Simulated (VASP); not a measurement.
# HfTi4S8 in VASP: a series of runs, part 2 of 2

VASP 6.6.1. The steps go on from the part before.

### 3 Single point, PBE

INCAR

```
ALGO = Normal ; EDIFF = 1E-6
ENCUT = 400 ; GGA = PE
GGA_COMPAT = F ; ISIF = 2
ISMEAR = 0 ; LASPH = T
LCHARG = F ; LREAL = F
LWAVE = F ; NBANDS = 65
NELM = 120 ; NELMDL = -8
PREC = Accurate ; SIGMA = 0.15
```

KPOINTS

```
k-points
0
Gamma
  4 4 1
```

POSCAR

```
HfTi4S8
1.0
    6.8200000000      0.0000000000      0.0000000000
   -3.4100000000      5.9062930000      0.0000000000
    0.0000000000      0.0000000000     14.9000000000
Ti S Hf
4 8 1
Direct
   -0.0065503639      0.0076895948      0.1643433557
   -0.0065719561      0.4866511025      0.1643620805
    0.5144455532      0.0076899334      0.1643381879
    0.5004122910      0.5006239955      0.1669128859
    0.3251208400      0.1500396272      0.2713909396
    0.1664615453      0.3337125334      0.0703079866
    0.3250725015      0.6759693432      0.2713953020
    0.1670834466      0.8339721717      0.0792114094
    0.8337656827      0.1673325384      0.2666773826
    0.6674525318      0.3337235386      0.0703105369
    0.8510985393      0.6759695125      0.2713980537
    0.6673920485      0.8345711938      0.0703277181
    0.5004062610      0.5006204399      0.3462053691
```

Potentials or basis: VASP PAW PBE potentials, release 64 (Ti_sv, S, Hf_pv).

On the command line:

```sh
$ cat potpaw_PBE.64/Ti_sv/POTCAR potpaw_PBE.64/S/POTCAR potpaw_PBE.64/Hf_pv/POTCAR > POTCAR
$ mpirun -np 1 vasp_std > vasp.out
```

OUTCAR:

```text
EDIFF = 1E-6
   ENCUT = 400
   GGA = PE
   ISIF = 2
   ISMEAR = 0
   LASPH = T
   LREAL = F
   NELM = 120
   NELMDL = -8
   PREC = Accurate

 ion  position               nearest neighbor table
   1  0.993  0.008  0.164-   6 2.38  12 2.38   8 2.41   9 2.43   5 2.53  11 2.53
   2  0.993  0.487  0.164-  10 2.38   6 2.38   8 2.41   9 2.43   7 2.53  11 2.53
   3  0.514  0.008  0.164-  10 2.38  12 2.38   8 2.41   9 2.43   5 2.53   7 2.53
[... 901 lines left out ...]
 -----------------------------------------------------------------------------
  energy-cutoff  :      400.00
  volume of cell :      600.19
      direct lattice vectors                 reciprocal lattice vectors
     6.820000000  0.000000000  0.000000000     0.146627566  0.084655468  0.000000000
    -3.410000000  5.906293000  0.000000000     0.000000000  0.169310937  0.000000000
     0.000000000  0.000000000 14.900000000     0.000000000  0.000000000  0.067114094

 POSITION                                       TOTAL-FORCE (eV/Angst)
 -----------------------------------------------------------------------------------
      6.74910      0.04542      2.44872         0.003220     -0.002723      0.006352
      5.11570      2.87430      2.44899         0.000003      0.004338      0.005174
      3.48230      0.04542      2.44864        -0.003382     -0.002827      0.006638
      1.70568      2.95683      2.48700        -0.000147      0.000822      0.051450
      1.70569      0.88618      4.04373         0.000118      0.034771      0.023168
     -0.00269      1.97100      1.04759         0.002285     -0.000815     -0.012985
     -0.08806      3.99247      4.04379         0.037033     -0.019222      0.025918
     -1.70434      4.92568      1.18025         0.000192      0.001350     -0.016059
      5.11568      0.98832      3.97349        -0.000050     -0.001228      0.007296
      3.41403      1.97107      1.04763        -0.002047     -0.001196     -0.013427
      3.49944      3.99247      4.04383        -0.037302     -0.019524      0.026064
      1.70573      4.92922      1.04788        -0.000217      0.000664     -0.014402
      1.70565      2.95681      5.15846         0.000295      0.005591     -0.095186
 -----------------------------------------------------------------------------------
    total drift:                               -0.000134     -0.000789     -0.000239

  FREE ENERGIE OF THE ION-ELECTRON SYSTEM (eV)
  ---------------------------------------------------
  free  energy   TOTEN  =       -89.0246543105 eV

  energy  without entropy=      -88.9157990028  energy(sigma->0) =      -88.97022666
```

OSZICAR:

```text
N       E                     dE             d eps       ncg     rms          rms(c)
DAV:   1     0.968572973182E+03    0.96857E+03   -0.44535E+04  1564   0.119E+03
DAV:   2     0.406460121419E+02   -0.92793E+03   -0.90582E+03  1574   0.359E+02
DAV:   3    -0.875649567866E+02   -0.12821E+03   -0.12699E+03  1749   0.127E+02
[... 26 lines left out ...]
DAV:  30    -0.890246467173E+02   -0.13911E-04   -0.21451E-06  1128   0.425E-03    0.250E-03
DAV:  31    -0.890246492432E+02   -0.25259E-05   -0.44617E-07   936   0.243E-03    0.185E-03
DAV:  32    -0.890246521760E+02   -0.29328E-05   -0.35969E-07   968   0.174E-03    0.768E-04
DAV:  33    -0.890246538394E+02   -0.16633E-05   -0.32025E-07   976   0.120E-03    0.490E-04
DAV:  34    -0.890246543105E+02   -0.47118E-06   -0.66434E-08   904   0.791E-04
   1 F= -.89024654E+02 E0= -.88970227E+02  d E =-.108855E+00
```

Run time: 26 min. Hardware: 1 thread of Oxide Virtual Turin-like, shared host; peak memory 0.58 GiB.

Results:

* Free energy: -89.0247 eV
* Largest force: 0.095 eV/Å
* Band gap on the k mesh: zero (bands 53 and 54 overlap by 0.53 eV)

Forces on the atoms (eV/Å):
```
Ti   0.003 -0.003  0.006
Ti   0.000  0.004  0.005
Ti  -0.003 -0.003  0.007
Ti   0.000  0.001  0.051
S    0.000  0.035  0.023
S    0.002 -0.001 -0.013
S    0.037 -0.019  0.026
S    0.000  0.001 -0.016
S    0.000 -0.001  0.007
S   -0.002 -0.001 -0.013
S   -0.037 -0.020  0.026
S    0.000  0.001 -0.014
Hf   0.000  0.006 -0.095
```

Caveat: there is no dipole correction, which matters where the two faces differ; spin-orbit coupling is left out, which moves the levels of the heavy elements.
